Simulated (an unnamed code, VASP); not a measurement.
## One calculation of SiO2, two programs

The input INCAR:

```
PREC = Accurate
ENCUT = 520
EDIFF = 1E-7
ISMEAR = 0
SIGMA = 0.02
LREAL = False
LASPH = True
NELM = 100
ALGO = Normal
ISIF = 2
LWAVE = False
LCHARG = False
NBANDS = 44
```

Contents of KPOINTS:

```
regular mesh
0
Gamma
  6 6 6
```

The input POSCAR:

```
SiO2
1.0
   -4.4553296906      4.4553296906      2.6073622167
    4.4553296906     -4.4553296906      2.6073622167
    4.3318266695      4.5788327118     -2.5350853857
Si O
4 8
Direct
    0.1739361189      0.1829744274      0.3537785695
    0.8275242305      0.1812767849      0.0090384915
    0.1724757695      0.8187232151     -0.0090384915
    0.8260638811      0.8170255726      0.6462214305
    0.5000000000      0.5000000000      0.5000000000
    0.0000000000      0.5000000000      0.0000000000
    0.5000000000      0.0000000000      0.0000000000
    0.0000000000      0.0000000000      0.5000000000
    0.0010648664      0.2278824435      0.2267853011
    0.8085829033     -0.0015151144      0.8101096844
    0.1914170967      0.0015151144      0.1898903156
   -0.0010648664      0.7721175565      0.7732146989
```

Input for the unnamed code:

```yaml
crystal:
  lattice:
    - [-4.4553296906, 4.4553296906, 2.6073622167]
    - [4.4553296906, -4.4553296906, 2.6073622167]
    - [4.3318266695, 4.5788327118, -2.5350853857]
  atoms:
    - { symbol: Si, position: [0.1739361189, 0.1829744274, 0.3537785695] }
    - { symbol: Si, position: [0.8275242305, 0.1812767849, 0.0090384915] }
    - { symbol: Si, position: [0.1724757695, 0.8187232151, -0.0090384915] }
    - { symbol: Si, position: [0.8260638811, 0.8170255726, 0.6462214305] }
    - { symbol: O, position: [0.5, 0.5, 0.5] }
    - { symbol: O, position: [0.0, 0.5, 0.0] }
    - { symbol: O, position: [0.5, 0.0, 0.0] }
    - { symbol: O, position: [0.0, 0.0, 0.5] }
    - { symbol: O, position: [0.0010648664, 0.2278824435, 0.2267853011] }
    - { symbol: O, position: [0.8085829033, -0.0015151144, 0.8101096844] }
    - { symbol: O, position: [0.1914170967, 0.0015151144, 0.1898903156] }
    - { symbol: O, position: [-0.0010648664, 0.7721175565, 0.7732146989] }
basis:
  ecutwfc: 420
kpoints:
  mp_grid: { grid: [6, 6, 6] }
  band_path: { path: [VBM, CBM], npoints: 2 }
hamiltonian:
  xc: lda
scf:
  occupations: { method: gaussian, width: 0.02 }
output:
  forces: true
  stress: true
  eigenvalues: true
checkpoint:
  read: start.run
  write: ck
  compress: false
  write_wavefunctions: false
  write_every: 100000
```

Alike in both runs: task single point; functional LDA; k mesh 6 × 6 × 6; occupations gaussian, width 0.02 eV; no spin polarisation.

|  | VASP | unnamed code |
| --- | --- | --- |
| version | VASP 6.6.1 | unnamed code |
| potentials or method | VASP PAW LDA potentials, release 64 (Si, O), cutoff 520 eV | scalar-relativistic, plane waves, PAW |
| valence electrons in the cell | 64 | 64 |

```csv
,VASP,unnamed code,unnamed code less VASP
gap on the k mesh at the Fermi level (eV),5.32,5.33,+0.006
least direct gap on the mesh (eV),5.33,5.34,+0.005
pressure (GPa),-0.2,-0.7,-0.43
"traceless stress, the component that is largest in VASP (GPa)",-0.40,-0.40,-0.001
rms of the force components (eV/Å),0.010,0.000,-0.0101
```

LDA's correlation is that of Perdew and Zunger in VASP and of Perdew and Wang (1992) in the unnamed code. Atom by atom the forces differ by 0.010 eV/Å (rms over components).

Time and hardware:

- unnamed code: 58 s of wall time on 2 threads of an Intel Xeon Platinum 8488C (Sapphire Rapids), started by `dft run input.yaml --threads 2 --pin off --max-ram 5120MiB --backend cpu --events-out ev --progress --plain --runs-dir out`.

Each time is that of a single run on a host shared with other jobs, which can slow it. A run may also have computed things that aren't shown. The unnamed code was a development build. These times show the scale of the cost.
